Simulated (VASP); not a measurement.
# C (C2/m) in VASP: single point with PBE

Aim: the single point of C with PBE.

Everything below comes from runs of VASP 6.6.1. Logs are shortened: lines on timing, memory, paths and dates and some standing lists are left out, and cuts for length are marked.

**1. The cell of the first run**

The structure is monoclinic, space group C2/m (No. 12). The conventional cell has a = 4.272 Å, b = 2.467 Å, c = 8.707 Å, α = 90.00°, β = 90.00°, γ = 90.00°. Within 1.9 Å of C (site symmetry m) lie 3 C at 1.42 Å. Within 1.9 Å of C (site symmetry m) lie 3 C at 1.42 Å.

**2. Single point, PBE (atoms displaced along several vibrational modes)**

INCAR reads:

```
SYSTEM = C
PREC = Accurate
ENCUT = 520
EDIFF = 1E-6
ISMEAR = 0
SIGMA = 0.15
LREAL = .False.
LASPH = .True.
NELM = 100
ALGO = Normal
ISIF = 2
LWAVE = .False.
LCHARG = .False.
GGA = PE
NBANDS = 16
```

KPOINTS reads:

```
Automatic mesh
0
Gamma
  18 18 6
  0 0 0
```

POSCAR reads:

```
C
1.0
    1.2332770792     -2.1360444277      0.0000000000
    1.2332770792      2.1360444277      0.0000000000
    0.0000000000      0.0000000000      8.7070252276
C
4
Direct
    0.1832839017      0.8167160983      0.7012644144
    0.4833816926      0.5166183074      0.2987350538
    0.8167160983      0.1832839017      0.2987355856
    0.5166183074      0.4833816926      0.7012649462
```

Potentials or basis: VASP PAW PBE potentials, release 64 (C).

Command:

```
cat potpaw_PBE.64/C/POTCAR > POTCAR
mpirun -np 1 vasp_std > vasp.out
```

OUTCAR:

```text
SYSTEM = C
   PREC = Accurate
   ENCUT = 520
   EDIFF = 1E-6
   ISMEAR = 0
   LREAL = .False.
   LASPH = .True.
   NELM = 100
   ISIF = 2
   GGA = PE

 ion  position               nearest neighbor table
   1  0.183  0.817  0.701-   4 1.42   4 1.42   4 1.42
   2  0.483  0.517  0.299-   3 1.42   3 1.42   3 1.42
   3  0.817  0.183  0.299-   2 1.42   2 1.42   2 1.42
   4  0.517  0.483  0.701-   1 1.42   1 1.42   1 1.42

  LATTYP: Found a base centered orthorhombic cell.
 ALAT       =     2.4665541584
 B/A-ratio  =     1.7320069137
 C/A-ratio  =     3.5300361024

  Lattice vectors:

 A1 = (   1.2332770792,  -2.1360444277,   0.0000000000)
 A2 = (   1.2332770792,   2.1360444277,   0.0000000000)
 A3 = (   0.0000000000,   0.0000000000,   8.7070252276)

Analysis of symmetry for initial positions (statically):
=====================================================================
 Subroutine PRICEL returns:
 Original cell was already a primitive cell.

 Routine SETGRP: Setting up the symmetry group for a
 base centered orthorhombic supercell.

 Subroutine GETGRP returns: Found  4 space group operations
 (whereof  4 operations were pure point group operations)
 out of a pool of  8 trial point group operations.

The static configuration has the point symmetry C_2h.

Analysis of symmetry for dynamics (positions and initial velocities):
=====================================================================
 Subroutine PRICEL returns:
 Original cell was already a primitive cell.

 Routine SETGRP: Setting up the symmetry group for a
 base centered orthorhombic supercell.

 Subroutine GETGRP returns: Found  4 space group operations
 (whereof  4 operations were pure point group operations)
 out of a pool of  8 trial point group operations.

The dynamic configuration has the point symmetry C_2h.

 Subroutine INISYM returns: Found  4 space group operations
 (whereof  4 operations are pure point group operations),
 and found     1 'primitive' translations

----------------------------------------------------------------------------------------

                                     Primitive cell

  volume of cell :      45.8744

  direct lattice vectors                    reciprocal lattice vectors
     1.233277079 -2.136044428  0.000000000     0.405423897 -0.234077528  0.000000000
     1.233277079  2.136044428  0.000000000     0.405423897  0.234077528  0.000000000
     0.000000000  0.000000000  8.707025228     0.000000000  0.000000000  0.114849788

  length of vectors
     2.466507278  2.466507278  8.707025228     0.468146159  0.468146159  0.114849788

  position of ions in fractional coordinates (direct lattice)
     0.183283902  0.816716098  0.701264414
     0.483381693  0.516618307  0.298735054
     0.816716098  0.183283902  0.298735586
     0.516618307  0.483381693  0.701264946

  ion indices of the primitive-cell ions
   primitive index   ion index
                 1           1
                 2           2
                 3           3
                 4           4

----------------------------------------------------------------------------------------

 KPOINTS: Automatic mesh

Automatic generation of k-mesh.
 Grid dimensions read from file:
 generate k-points for:   18   18    6

 Generating k-lattice:

  Cartesian coordinates                     Fractional coordinates (reciprocal lattice)
     0.022523550 -0.013004307  0.000000000     0.055555556  0.000000000  0.000000000
     0.022523550  0.013004307  0.000000000     0.000000000  0.055555556  0.000000000
     0.000000000  0.000000000  0.019141631     0.000000000  0.000000000  0.166666667

  Length of vectors
     0.026008120  0.026008120  0.019141631

  Shift w.r.t. Gamma in fractional coordinates (k-lattice)
     0.000000000  0.000000000  0.000000000

 Subroutine IBZKPT returns following result:
 ===========================================

 Found    524 irreducible k-points:

 Following reciprocal coordinates:
            Coordinates               Weight
  0.000000  0.000000  0.000000      1.000000
  0.055556  0.000000  0.000000      4.000000
  0.111111  0.000000  0.000000      4.000000
  0.166667  0.000000  0.000000      4.000000
  0.222222  0.000000  0.000000      4.000000
  0.277778  0.000000  0.000000      4.000000
[... 16 lines left out ...]
 -0.277778  0.055556  0.000000      4.000000
 -0.222222  0.055556  0.000000      4.000000
 [... further k-points ...]
   k-points           NKPTS =    524   k-points in BZ     NKDIM =    524   number of bands    NBANDS=     16
   number of dos      NEDOS =    301   number of ions     NIONS =      4
   total plane-waves  NPLWV =  22680
   dimension x,y,z NGX =    18 NGY =   18 NGZ =   70
   dimension x,y,z NGXF=    36 NGYF=   36 NGZF=  140
   ions per type =               4
   NGX,Y,Z   is equivalent  to a cutoff of  12.13, 12.13, 13.37 a.u.
   NGXF,Y,Z  is equivalent  to a cutoff of  24.26, 24.26, 26.73 a.u.
 SYSTEM =  C
   PREC   = accura    normal or accurate (medium, high low for compatibility)
   ISTART =      0    job   : 0-new  1-cont  2-samecut
   ICHARG =      2    charge: 1-file 2-atom 10-const
   ISPIN  =      1    spin polarized calculation?
   LNONCOLLINEAR =      F non collinear calculations
   LSORBIT =      F    spin-orbit coupling
   LASPH  =      T    aspherical Exc in radial PAW
   ENCUT  =  520.0 eV  38.22 Ry    6.18 a.u.   4.59  4.59 16.19*2*pi/ulx,y,z
   NELM   =    100;   NELMIN=  2; NELMDL= -5     # of ELM steps
   EDIFF  = 0.1E-05   stopping-criterion for ELM
   LREAL  =      F    real-space projection
   EDIFFG = 0.1E-04   stopping-criterion for IOM
   NSW    =      0    number of steps for IOM
   IBRION =     -1    ionic relax: 0-MD 1-quasi-New 2-CG
   NFREE  =      0    steps in history (QN), initial steepest desc. (CG)
   ISIF   =      2    stress and relaxation
   ISYM   =      2    0-nonsym 1-usesym 2-fastsym
   POTIM  = 0.5000    time-step for ionic-motion
   TEBEG  =    0.0;   TEEND  =   0.0 temperature during run
   PSTRESS=    0.0 pullay stress
   NELECT =      16.0000    total number of electrons
   NUPDOWN=      -1.0000    fix difference up-down
   EMIN   =  10.00;   EMAX   =-10.00  energy-range for DOS
   EFERMI =   0.00;   METHOD = LEGACY
   ISMEAR =     0;   SIGMA  =   0.15  broadening in eV -4-tet -1-fermi 0-gaus
   EFERMI_NEDOS =   21; number of points for ismear=-14 and -15
   IALGO  =     38    algorithm
   IMIX   =      4    mixing-type and parameters
     AMIX     =   0.40;   BMIX     =  1.00
     AMIX_MAG =   1.60;   BMIX_MAG =  1.00
  volume/ion in A,a.u.               =      11.47        77.39
  Fermi-wavevector in a.u.,A,eV,Ry     =   1.152368  2.177660 18.067889  1.327952
  Thomas-Fermi vector in A             =   2.289020
   LORBIT       =      0    0 simple, 1 ext, 2 COOP (PROOUT), +10 PAW based schemes
   GGA     = PE    functional components
   LHFCALC =     F    Hartree Fock is set to
   AEXX    =    0.0000 exact exchange contribution
   IVDW    =     0    specifies the selected vdW correction
   LEPSILON=     F    determine dielectric tensor
   LRPA    =     F    only Hartree local field effects (RPA)
 non-spin polarized calculation
 Gauss-broadening in eV      SIGMA  =   0.15
  energy-cutoff  :      520.00
  volume of cell :       45.87
 maximum number of plane-waves:      1260
   NGX =  9   NGY =  9   NGZ = 33

 number of electron      16.0000002 magnetization

 Free energy of the ion-electron system (eV)
  ---------------------------------------------------
  ext. energy  EPLUGINS =         0.00000000
  ---------------------------------------------------
  free energy    TOTEN  =       -36.88776186 eV

  energy without entropy =      -36.88671132  energy(sigma->0) =      -36.88723659

 E-fermi :   2.6343     XC(G=0):  -8.5474

 val. band max:        2.6033140014   @ k =   0.3333   0.3333   0.5000
 cond. band min:       2.6654722873   @ k =   0.3333   0.3333   0.5000
 fundamental gap:      0.0621582859
 Fermi energy:         2.6342806247

 k-point     1 :       0.0000    0.0000    0.0000
  band No.  band energies     occupation
      1     -16.9262      2.00000
      2     -16.8180      2.00000
      3      -5.3758      2.00000
      4      -4.5427      2.00000
      5      -0.4022      2.00000
      6      -0.4006      2.00000
[... 8 lines left out ...]
     15      11.2434      0.00000
     16      14.0235      0.00000

 k-point     2 :       0.0556    0.0000    0.0000
  band No.  band energies     occupation
      1     -16.8531      2.00000
      2     -16.7453      2.00000
      3      -5.2876      2.00000
      4      -4.4571      2.00000
      5      -0.7002      2.00000
      6      -0.6926      2.00000
[... 8 lines left out ...]
     15      11.3596      0.00000
     16      13.7668      0.00000

 k-point     3 :       0.1111    0.0000    0.0000
  band No.  band energies     occupation
      1     -16.6339      2.00000
      2     -16.5277      2.00000
      3      -5.0238      2.00000
      4      -4.2013      2.00000
      5      -1.5207      2.00000
      6      -1.5069      2.00000
[... 8 lines left out ...]
     15      12.1605      0.00000
     16      13.0357      0.00000

 k-point     4 :       0.1667    0.0000    0.0000
  band No.  band energies     occupation
      1     -16.2697      2.00000
      2     -16.1660      2.00000
      3      -4.5874      2.00000
      4      -3.7788      2.00000
      5      -2.6982      2.00000
      6      -2.6769      2.00000
[... 8 lines left out ...]
     15      12.1290      0.00000
     16      13.4739      0.00000

 k-point     5 :       0.2222    0.0000    0.0000
  band No.  band energies     occupation
      1     -15.7625      2.00000
      2     -15.6624      2.00000
      3      -4.0762      2.00000
      4      -4.0465      2.00000
      5      -3.9838      2.00000
      6      -3.1965      2.00000
[... 8 lines left out ...]
     15      12.6906      0.00000
     16      15.1176      0.00000

 k-point     6 :       0.2778    0.0000    0.0000
  band No.  band energies     occupation
      1     -15.1154      2.00000
      2     -15.0197      2.00000
      3      -5.5394      2.00000
      4      -5.5015      2.00000
      5      -3.2247      2.00000
      6      -2.6822      2.00000
[... 8 lines left out ...]
     15      13.4421      0.00000
     16      16.9597      0.00000

 k-point     7 :       0.3333    0.0000    0.0000
  band No.  band energies     occupation
      1     -14.3336      2.00000
      2     -14.2431      2.00000
      3      -7.0112      2.00000
      4      -6.9651      2.00000
      5      -3.1471      2.00000
      6      -3.1308      2.00000
[... 8 lines left out ...]
     15      14.3372      0.00000
     16      17.8302      0.00000

 k-point     8 :       0.3889    0.0000    0.0000
  band No.  band energies     occupation
      1     -13.4266      2.00000
      2     -13.3424      2.00000
      3      -8.4363      2.00000
      4      -8.3827      2.00000
      5      -3.4949      2.00000
      6      -3.4781      2.00000
[... 8 lines left out ...]
     15      15.3336      0.00000
     16      16.6883      0.00000

 k-point     9 :       0.4444    0.0000    0.0000
  band No.  band energies     occupation
      1     -12.4245      2.00000
      2     -12.3490      2.00000
      3      -9.7567      2.00000
      4      -9.6982      2.00000
      5      -3.7093      2.00000
      6      -3.6922      2.00000
[... 8 lines left out ...]
     15      15.0360      0.00000
     16      16.2728      0.00000
[... 172 lines left out ...]
 k-point    19 :       0.5000    0.0556    0.0000
  band No.  band energies     occupation
      1     -11.8873      2.00000
      2     -11.8218      2.00000
      3     -10.2750      2.00000
      4     -10.2208      2.00000
      5      -4.0061      2.00000
      6      -3.9864      2.00000
[... 8 lines left out ...]
     15      15.1983      0.00000
     16      16.1831      0.00000

 k-point    20 :      -0.4444    0.0556    0.0000
  band No.  band energies     occupation
      1     -12.8827      2.00000
      2     -12.8027      2.00000
      3      -9.0758      2.00000
      4      -9.0193      2.00000
      5      -3.8609      2.00000
      6      -3.8414      2.00000
[... 8 lines left out ...]
     15      15.7554      0.00000
     16      15.9355      0.00000

 k-point    21 :      -0.3889    0.0556    0.0000
  band No.  band energies     occupation
      1     -13.8427      2.00000
      2     -13.7556      2.00000
      3      -7.7017      2.00000
      4      -7.6522      2.00000
      5      -3.5754      2.00000
      6      -3.5565      2.00000
[... 8 lines left out ...]
     15      14.8449      0.00000
     16      17.1801      0.00000

 k-point    22 :      -0.3333    0.0556    0.0000
  band No.  band energies     occupation
      1     -14.6878      2.00000
      2     -14.5950      2.00000
      3      -6.2610      2.00000
      4      -6.2195      2.00000
      5      -3.1604      2.00000
      6      -3.1425      2.00000
[... 8 lines left out ...]
     15      13.9158      0.00000
     16      16.9007      0.00000

 k-point    23 :      -0.2778    0.0556    0.0000
  band No.  band energies     occupation
      1     -15.4024      2.00000
      2     -15.3047      2.00000
      3      -4.8084      2.00000
      4      -4.7755      2.00000
      5      -3.5589      2.00000
      6      -2.7876      2.00000
[... 8 lines left out ...]
     15      13.1017      0.00000
     16      15.4837      0.00000

 k-point    24 :      -0.2222    0.0556    0.0000
  band No.  band energies     occupation
      1     -15.9795      2.00000
      2     -15.8779      2.00000
      3      -4.2412      2.00000
      4      -3.4449      2.00000
      5      -3.4137      2.00000
      6      -3.3893      2.00000
[... 8 lines left out ...]
     15      12.4389      0.00000
     16      13.9704      0.00000

 [... further k-points ...]
[... 5 lines left out ...]
  --------------------------------------------------------------------------------------
  -------------------------------------------------------------------------------------
  Total        0.1223574      0.1367869      0.2035573      0.0000000      0.0108047      0.0000000
  in kB        4.2733665      4.7773216      7.1092931      0.0000000      0.3773567      0.0000000
  external PRESSURE =       5.3866604 kB  Pullay stress =       0.0000000 kB

 VOLUME and BASIS-vectors are now :
 -----------------------------------------------------------------------------
  energy-cutoff  :      520.00
  volume of cell :       45.87
      direct lattice vectors                 reciprocal lattice vectors
     1.233277079 -2.136044428  0.000000000     0.405423897 -0.234077528  0.000000000
     1.233277079  2.136044428  0.000000000     0.405423897  0.234077528  0.000000000
     0.000000000  0.000000000  8.707025228     0.000000000  0.000000000  0.114849788

 POSITION                                       TOTAL-FORCE (eV/Angst)
 -----------------------------------------------------------------------------------
      1.23328      1.35304      6.10593         0.000000      0.001431      0.040240
      1.23328      0.07099      2.60109         0.000000     -0.001548     -0.028597
      1.23328     -1.35304      2.60110         0.000000     -0.001431     -0.040240
      1.23328     -0.07099      6.10593         0.000000      0.001548      0.028597
 -----------------------------------------------------------------------------------
    total drift:                               -0.000000     -0.000000     -0.000000

  FREE ENERGIE OF THE ION-ELECTRON SYSTEM (eV)
  ---------------------------------------------------
  free  energy   TOTEN  =       -36.8877618580 eV

  energy  without entropy=      -36.8867113162  energy(sigma->0) =      -36.88723659
```

Wall time 6.4 min (1 thread of Intel Xeon Platinum 8259CL at 2.50GHz (Skylake/Cascade Lake), shared host); peak memory 0.36 GiB.

What came out:

- Free energy: -36.8878 eV
- Pressure: 0.5 GPa
- Largest force: 0.040 eV/Å

Forces in eV/Å, atoms in the order of the input:
```
C    0.000  0.001  0.040
C    0.000 -0.002 -0.029
C    0.000 -0.001 -0.040
C    0.000  0.002  0.029
```

Caveat: the cell differs from its parent crystal (atoms displaced along several vibrational modes); this functional lacks dispersion, which binds layers or chains, so the pressure and a relaxed spacing across them are unreliable.
